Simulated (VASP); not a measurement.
# TaSe2 in VASP: a series of runs

The runs below take TaSe2 through single point, with PBE, LDA.

Program: VASP 6.6.1. These are calculated values, not measurements. Logs are shortened: lines on timing, memory, paths and dates and some standing lists are left out, and cuts for length are marked.

## Step 1: The cell of the first run

The cell holds a slab with vacuum, 3 atoms: a = 3.471 Å, b = 3.471 Å, c = 12.352 Å, α = 90.00°, β = 90.00°, γ = 120.00°.

## Step 2: Single point, PBE

File INCAR:

```
PREC     = Accurate       # precision mode
ENCUT    = 400            # plane-wave cutoff, eV
EDIFF    = 1E-6           # SCF threshold, eV
ISMEAR   = 0              # smearing method
SIGMA    = 0.05           # smearing width, eV
LREAL    = False          # projectors in reciprocal space
LASPH    = True           # aspherical terms in the spheres
NELM     = 120            # most SCF steps
ALGO     = Normal         # electronic algorithm
ISIF     = 2              # what is computed and relaxed
LWAVE    = False          # write WAVECAR
LCHARG   = True           # write CHGCAR
LDIPOL   = True         
IDIPOL   = 3            
DIPOL    = 0.5 0.5 0.500
GGA      = PE             # functional
LELF     = True           # ELF
LVHAR    = True         
LVACPOTAV= True         
NBANDS   = 18             # bands
GGA_COMPAT= False        
NELMDL   = -8
```

File KPOINTS:

```
Automatic mesh
0
Gamma
  12 12 1
```

File POSCAR:

```
TaSe2
1.0
    3.4712381460      0.0000000000      0.0000000000
   -1.7356190730      3.0061804170      0.0000000000
    0.0000000000      0.0000000000     12.3517602130
Se Ta
2 1
Direct
    0.6666666667      0.3333333333      0.3643205440
    0.6666666667      0.3333333333      0.6356794560
    0.3333333333      0.6666666667      0.4999920630
```

Potentials or basis: VASP PAW PBE potentials, release 64 (Se, Ta_pv).

Run with:

```bash
> cat potpaw_PBE.64/Se/POTCAR potpaw_PBE.64/Ta_pv/POTCAR > POTCAR
> mpirun -np 1 vasp_std > vasp.out
```

OUTCAR:

```text
PREC = Accurate
   ENCUT = 400
   EDIFF = 1E-6
   ISMEAR = 0
   LREAL = False
   LASPH = True
   NELM = 120
   ISIF = 2
   GGA = PE
   NELMDL = -8

 ion  position               nearest neighbor table
   1  0.667  0.333  0.364-   3 2.61   3 2.61   3 2.61
   2  0.667  0.333  0.636-   3 2.61   3 2.61   3 2.61
   3  0.333  0.667  0.500-   1 2.61   1 2.61   1 2.61   2 2.61   2 2.61   2 2.61

  LATTYP: Found a hexagonal cell.
 ALAT       =     3.4712381460
 C/A-ratio  =     3.5583154176

  Lattice vectors:

 A1 = (   3.4712381460,   0.0000000000,   0.0000000000)
 A2 = (  -1.7356190730,   3.0061804170,   0.0000000000)
 A3 = (   0.0000000000,   0.0000000000,  12.3517602130)

Analysis of symmetry for initial positions (statically):
=====================================================================
 Subroutine PRICEL returns:
 Original cell was already a primitive cell.

 Routine SETGRP: Setting up the symmetry group for a
 hexagonal supercell.

 Subroutine GETGRP returns: Found  6 space group operations
 (whereof  6 operations were pure point group operations)
 out of a pool of 24 trial point group operations.

The static configuration has the point symmetry C_3v.

Analysis of symmetry for dynamics (positions and initial velocities):
=====================================================================
 Subroutine PRICEL returns:
 Original cell was already a primitive cell.

 Routine SETGRP: Setting up the symmetry group for a
 hexagonal supercell.

 Subroutine GETGRP returns: Found  6 space group operations
 (whereof  6 operations were pure point group operations)
 out of a pool of 24 trial point group operations.

The dynamic configuration has the point symmetry C_3v.

 Subroutine INISYM returns: Found  6 space group operations
 (whereof  6 operations are pure point group operations),
 and found     1 'primitive' translations

----------------------------------------------------------------------------------------

                                     Primitive cell

  volume of cell :     128.8927

  direct lattice vectors                    reciprocal lattice vectors
     3.471238146  0.000000000  0.000000000     0.288081646  0.166324016  0.000000000
    -1.735619073  3.006180417  0.000000000     0.000000000  0.332648032  0.000000000
     0.000000000  0.000000000 12.351760213     0.000000000  0.000000000  0.080960121

  length of vectors
     3.471238146  3.471238146 12.351760213     0.332648032  0.332648032  0.080960121

  position of ions in fractional coordinates (direct lattice)
     0.666666667  0.333333333  0.364320544
     0.666666667  0.333333333  0.635679456
     0.333333333  0.666666667  0.499992063

  ion indices of the primitive-cell ions
   primitive index   ion index
                 1           1
                 2           2
                 3           3

----------------------------------------------------------------------------------------

 KPOINTS: Automatic mesh

Automatic generation of k-mesh.
 Grid dimensions read from file:
 generate k-points for:   12   12    1

 Generating k-lattice:

  Cartesian coordinates                     Fractional coordinates (reciprocal lattice)
     0.024006804  0.013860335  0.000000000     0.083333333  0.000000000  0.000000000
     0.000000000  0.027720669  0.000000000     0.000000000  0.083333333  0.000000000
     0.000000000  0.000000000  0.080960121     0.000000000  0.000000000  1.000000000

  Length of vectors
     0.027720669  0.027720669  0.080960121

  Shift w.r.t. Gamma in fractional coordinates (k-lattice)
     0.000000000  0.000000000  0.000000000

 Subroutine IBZKPT returns following result:
 ===========================================

 Found     19 irreducible k-points:

 Following reciprocal coordinates:
            Coordinates               Weight
  0.000000  0.000000  0.000000      1.000000
  0.083333 -0.000000  0.000000      6.000000
  0.166667 -0.000000  0.000000      6.000000
  0.250000 -0.000000  0.000000      6.000000
  0.333333  0.000000  0.000000      6.000000
  0.416667 -0.000000  0.000000      6.000000
[... 11 lines left out ...]
  0.333333  0.250000  0.000000     12.000000
  0.333333  0.333333  0.000000      2.000000
   k-points           NKPTS =     19   k-points in BZ     NKDIM =     19   number of bands    NBANDS=     18
   number of dos      NEDOS =    301   number of ions     NIONS =      3
   total plane-waves  NPLWV =  48384
   dimension x,y,z NGX =    24 NGY =   24 NGZ =   84
   dimension x,y,z NGXF=    48 NGYF=   48 NGZF=  168
   ions per type =               2   1
   NGX,Y,Z   is equivalent  to a cutoff of  11.49, 11.49, 11.31 a.u.
   NGXF,Y,Z  is equivalent  to a cutoff of  22.99, 22.99, 22.61 a.u.
 SYSTEM =  unknown system
   PREC   = accura    normal or accurate (medium, high low for compatibility)
   ISTART =      0    job   : 0-new  1-cont  2-samecut
   ICHARG =      2    charge: 1-file 2-atom 10-const
   ISPIN  =      1    spin polarized calculation?
   LNONCOLLINEAR =      F non collinear calculations
   LSORBIT =      F    spin-orbit coupling
   LASPH  =      T    aspherical Exc in radial PAW
   ENCUT  =  400.0 eV  29.40 Ry    5.42 a.u.   5.66  5.66 20.14*2*pi/ulx,y,z
   NELM   =    120;   NELMIN=  2; NELMDL= -8     # of ELM steps
   EDIFF  = 0.1E-05   stopping-criterion for ELM
   LREAL  =      F    real-space projection
   EDIFFG = 0.1E-04   stopping-criterion for IOM
   NSW    =      0    number of steps for IOM
   IBRION =     -1    ionic relax: 0-MD 1-quasi-New 2-CG
   NFREE  =      0    steps in history (QN), initial steepest desc. (CG)
   ISIF   =      2    stress and relaxation
   ISYM   =      2    0-nonsym 1-usesym 2-fastsym
   POTIM  = 0.5000    time-step for ionic-motion
   TEBEG  =    0.0;   TEEND  =   0.0 temperature during run
   PSTRESS=    0.0 pullay stress
   NELECT =      23.0000    total number of electrons
   NUPDOWN=      -1.0000    fix difference up-down
   EMIN   =  10.00;   EMAX   =-10.00  energy-range for DOS
   EFERMI =   0.00;   METHOD = LEGACY
   ISMEAR =     0;   SIGMA  =   0.05  broadening in eV -4-tet -1-fermi 0-gaus
   EFERMI_NEDOS =   21; number of points for ismear=-14 and -15
   IALGO  =     38    algorithm
   IMIX   =      4    mixing-type and parameters
     AMIX     =   0.40;   BMIX     =  1.00
     AMIX_MAG =   1.60;   BMIX_MAG =  1.00
  volume/ion in A,a.u.               =      42.96       289.94
  Fermi-wavevector in a.u.,A,eV,Ry     =   0.921668  1.741701 11.557776  0.849473
  Thomas-Fermi vector in A             =   2.047110
   LORBIT       =      0    0 simple, 1 ext, 2 COOP (PROOUT), +10 PAW based schemes
   GGA     = PE    functional components
   LHFCALC =     F    Hartree Fock is set to
   AEXX    =    0.0000 exact exchange contribution
   IVDW    =     0    specifies the selected vdW correction
   LEPSILON=     F    determine dielectric tensor
   LRPA    =     F    only Hartree local field effects (RPA)
 non-spin polarized calculation
 Gauss-broadening in eV      SIGMA  =   0.05
  energy-cutoff  :      400.00
  volume of cell :      128.89
 maximum number of plane-waves:      2362
 NGX is ok and might be reduce to    24
   NGX = 11   NGY = 11   NGZ = 41

 number of electron      22.9999993 magnetization

 dipolmoment           0.000000      0.000000      0.000019 electrons x Angstroem

 Free energy of the ion-electron system (eV)
  ---------------------------------------------------
  ext. energy  EPLUGINS =         0.00000000
  ---------------------------------------------------
  free energy    TOTEN  =       -21.25629808 eV

  energy without entropy =      -21.25379225  energy(sigma->0) =      -21.25504517

 E-fermi :  -0.5705     XC(G=0):  -6.0788

 val. band max:       -0.6035899909   @ k =   0.1667   0.1667   0.0000
 cond. band min:      -0.4633278207   @ k =   0.3333   0.1667   0.0000
 fundamental gap:      0.1402621702
 Fermi energy:        -0.5705146580

 k-point     1 :       0.0000    0.0000    0.0000
  band No.  band energies     occupation
      1     -35.2081      2.00000
      2     -35.1578      2.00000
      3     -35.1578      2.00000
      4     -14.5251      2.00000
      5     -13.3381      2.00000
      6      -5.9429      2.00000
[... 10 lines left out ...]
     17       3.4423      0.00000
     18       4.6124      0.00000

 k-point     2 :       0.0833   -0.0000    0.0000
  band No.  band energies     occupation
      1     -35.2056      2.00000
      2     -35.1707      2.00000
      3     -35.1608      2.00000
      4     -14.4402      2.00000
      5     -13.3013      2.00000
      6      -5.8287      2.00000
[... 10 lines left out ...]
     17       3.8910      0.00000
     18       4.8725      0.00000

 k-point     3 :       0.1667   -0.0000    0.0000
  band No.  band energies     occupation
      1     -35.2057      2.00000
      2     -35.1987      2.00000
      3     -35.1689      2.00000
      4     -14.1991      2.00000
      5     -13.1969      2.00000
      6      -5.5106      2.00000
[... 10 lines left out ...]
     17       4.4874      0.00000
     18       5.6732      0.00000

 k-point     4 :       0.2500   -0.0000    0.0000
  band No.  band energies     occupation
      1     -35.2531      2.00000
      2     -35.1892      2.00000
      3     -35.1800      2.00000
      4     -13.8431      2.00000
      5     -13.0442      2.00000
      6      -5.1098      2.00000
[... 10 lines left out ...]
     17       4.9938      0.00000
     18       6.2849      0.00000

 k-point     5 :       0.3333    0.0000    0.0000
  band No.  band energies     occupation
      1     -35.3000      2.00000
      2     -35.1911      2.00000
      3     -35.1797      2.00000
      4     -13.4470      2.00000
      5     -12.8776      2.00000
      6      -5.3458      2.00000
[... 10 lines left out ...]
     17       5.3148      0.00000
     18       5.9584      0.00000

 k-point     6 :       0.4167   -0.0000    0.0000
  band No.  band energies     occupation
      1     -35.3341      2.00000
      2     -35.1992      2.00000
      3     -35.1727      2.00000
      4     -13.1217      2.00000
      5     -12.7449      2.00000
      6      -5.8712      2.00000
[... 10 lines left out ...]
     17       4.5787      0.00000
     18       6.2365      0.00000

 k-point     7 :       0.5000   -0.0000    0.0000
  band No.  band energies     occupation
      1     -35.3465      2.00000
      2     -35.2022      2.00000
      3     -35.1702      2.00000
      4     -12.9928      2.00000
      5     -12.6937      2.00000
      6      -6.0756      2.00000
[... 10 lines left out ...]
     17       4.2872      0.00000
     18       6.5250      0.00000

 k-point     8 :       0.0833    0.0833    0.0000
  band No.  band energies     occupation
      1     -35.2009      2.00000
      2     -35.1940      2.00000
      3     -35.1670      2.00000
      4     -14.2771      2.00000
      5     -13.2306      2.00000
      6      -5.6108      2.00000
[... 10 lines left out ...]
     17       4.3587      0.00000
     18       5.4365      0.00000
[... 124 lines left out ...]
     17       5.9136      0.00000
     18       6.2646      0.00000

 k-point    15 :       0.3333    0.1667    0.0000
  band No.  band energies     occupation
      1     -35.3230      2.00000
      2     -35.2263      2.00000
      3     -35.1702      2.00000
      4     -13.0092      2.00000
      5     -12.6891      2.00000
      6      -5.5827      2.00000
[... 10 lines left out ...]
     17       5.2222      0.00000
     18       6.7889      0.00000

 k-point    16 :       0.4167    0.1667    0.0000
  band No.  band energies     occupation
      1     -35.3312      2.00000
      2     -35.2314      2.00000
      3     -35.1680      2.00000
      4     -12.8968      2.00000
      5     -12.6425      2.00000
      6      -5.7238      2.00000
[... 10 lines left out ...]
     17       4.7450      0.00000
     18       7.2775      0.00000

 k-point    17 :       0.2500    0.2500    0.0000
  band No.  band energies     occupation
      1     -35.3119      2.00000
      2     -35.2375      2.00000
      3     -35.1702      2.00000
      4     -13.0145      2.00000
      5     -12.6876      2.00000
      6      -5.3368      2.00000
[... 10 lines left out ...]
     17       5.7774      0.00000
     18       6.7523      0.00000

 k-point    18 :       0.3333    0.2500    0.0000
  band No.  band energies     occupation
      1     -35.3144      2.00000
      2     -35.2562      2.00000
      3     -35.1667      2.00000
      4     -12.8411      2.00000
      5     -12.6120      2.00000
      6      -5.3506      2.00000
[... 10 lines left out ...]
     17       5.3539      0.00000
     18       6.6100      0.00000

 k-point    19 :       0.3333    0.3333    0.0000
  band No.  band energies     occupation
      1     -35.3007      2.00000
      2     -35.2777      2.00000
      3     -35.1655      2.00000
      4     -12.7786      2.00000
      5     -12.5826      2.00000
      6      -5.0845      2.00000
[... 10 lines left out ...]
     17       5.6046      0.00000
     18       5.9888      0.00000

------------------------ aborting loop because EDIFF is reached ----------------------------------------

  FORCE on cell =-STRESS in cart. coord.  units (eV):
  Direction    XX          YY          ZZ          XY          YZ          ZX
  --------------------------------------------------------------------------------------
  -------------------------------------------------------------------------------------
  Total        0.0530121      0.0530121      0.0905285     -0.0000000      0.0000000      0.0000000
  in kB        0.6589577      0.6589577      1.1252978     -0.0000000      0.0000000      0.0000000
  external PRESSURE =       0.8144044 kB  Pullay stress =       0.0000000 kB

 VOLUME and BASIS-vectors are now :
 -----------------------------------------------------------------------------
  energy-cutoff  :      400.00
  volume of cell :      128.89
      direct lattice vectors                 reciprocal lattice vectors
     3.471238146  0.000000000  0.000000000     0.288081646  0.166324016  0.000000000
    -1.735619073  3.006180417  0.000000000     0.000000000  0.332648032  0.000000000
     0.000000000  0.000000000 12.351760213     0.000000000  0.000000000  0.080960121

 POSITION                                       TOTAL-FORCE (eV/Angst)
 -----------------------------------------------------------------------------------
      1.73562      1.00206      4.50000        -0.000000     -0.000000     -0.032886
      1.73562      1.00206      7.85176        -0.000000      0.000000      0.030941
     -0.00000      2.00412      6.17578         0.000000     -0.000000      0.001945
 -----------------------------------------------------------------------------------
    total drift:                                0.000000     -0.000000     -0.000002

  FREE ENERGIE OF THE ION-ELECTRON SYSTEM (eV)
  ---------------------------------------------------
  free  energy   TOTEN  =       -21.2562980771 eV

  energy  without entropy=      -21.2537922535  energy(sigma->0) =      -21.25504517

 vacuum level on the upper side and lower side of the slab         4.832         4.832
```

Run time: 41 s. Hardware: 1 thread of Intel Xeon (Emerald Rapids), shared host; peak memory 0.21 GiB.

What came out:

```
Free energy            : -21.2563 eV
Largest force          : 0.033 eV/Å
Band gap on the k mesh : zero (an odd number of electrons rules out a gap without spin polarisation)
```

Forces in eV/Å, atoms in the order of the input:
```
Se   0.000  0.000 -0.033
Se   0.000  0.000  0.031
Ta   0.000  0.000  0.002
```

Levels at points of the mesh, in eV from the Fermi level:
```tsv
k point	band 9	band 10	band 11	band 12	band 13	band 14
(0.00, 0.00, 0.00)	-1.52	-0.86	-0.86	0.72	3.19	3.19
(0.50, 0.00, 0.00)	-2.46	-1.49	-0.91	-0.32	3.10	3.43
```

Caveat: spin-orbit coupling is left out, which moves the levels of the heavy elements; an odd number of electrons without spin polarisation forces a metal; a magnetic or distorted state may lie lower.

## Step 3: Single point, PBE

This run uses another cell than the first one.

File INCAR:

```
SYSTEM = TaSe2
PREC = Accurate
ENCUT = 400
EDIFF = 1E-6
ISMEAR = 0
SIGMA = 0.05
LREAL = .FALSE.
LASPH = .TRUE.
NELM = 120
ALGO = Normal
ISIF = 2
LWAVE = .FALSE.
LCHARG = .FALSE.
LDIPOL = .TRUE.
IDIPOL = 3
DIPOL = 0.5 0.5 0.438
GGA = PE
NBANDS = 18
GGA_COMPAT = .FALSE.
NELMDL = -8
```

File KPOINTS:

```
Automatic mesh
0
G
  12 12 1
  0 0 0
```

File POSCAR:

```
TaSe2
1.0
    3.4718081206      0.0000000000      0.0000000000
   -1.7359040603      3.0066740295      0.0000000000
    0.0000000000      0.0000000000     30.4605511623
Se Ta
2 1
Direct
    0.6666666667      0.3333333333      0.3825957955
    0.6666666667      0.3333333333      0.4926201483
    0.3333333333      0.6666666667      0.4376079532
```

Potentials or basis: VASP PAW PBE potentials, release 64 (Se, Ta_pv).

Run with:

```bash
> cat potpaw_PBE.64/Se/POTCAR potpaw_PBE.64/Ta_pv/POTCAR > POTCAR
> mpirun -np 1 vasp_std > vasp.out
```

Wall time 1.7 min (1 thread of Intel Xeon 8481C, shared host); peak memory 0.34 GiB.

It converged, with:

```yaml
Free_energy: -21.2577 eV
Largest_force: 0.032 eV/Å
Band_gap_on_the_k_mesh: zero (an odd number of electrons rules out a gap without spin polarisation)
```

Forces on the atoms (eV/Å):
```
Se   0.000  0.000 -0.032
Se   0.000  0.000  0.032
Ta   0.000  0.000  0.000
```

Levels at points of the mesh, in eV from the Fermi level:
| k point | band 9 | band 10 | band 11 | band 12 | band 13 | band 14 |
| --- | --- | --- | --- | --- | --- | --- |
| (0.00, 0.00, 0.00) | -1.52 | -0.86 | -0.86 | 0.73 | 3.19 | 3.19 |
| (0.50, 0.00, 0.00) | -2.46 | -1.49 | -0.91 | -0.32 | 3.10 | 3.42 |

Caveat: spin-orbit coupling is left out, which moves the levels of the heavy elements; an odd number of electrons without spin polarisation forces a metal; a magnetic or distorted state may lie lower.

[end of part 1 of 2]

The gap in the log of VASP goes by the Fermi energy; the results here count the filled bands.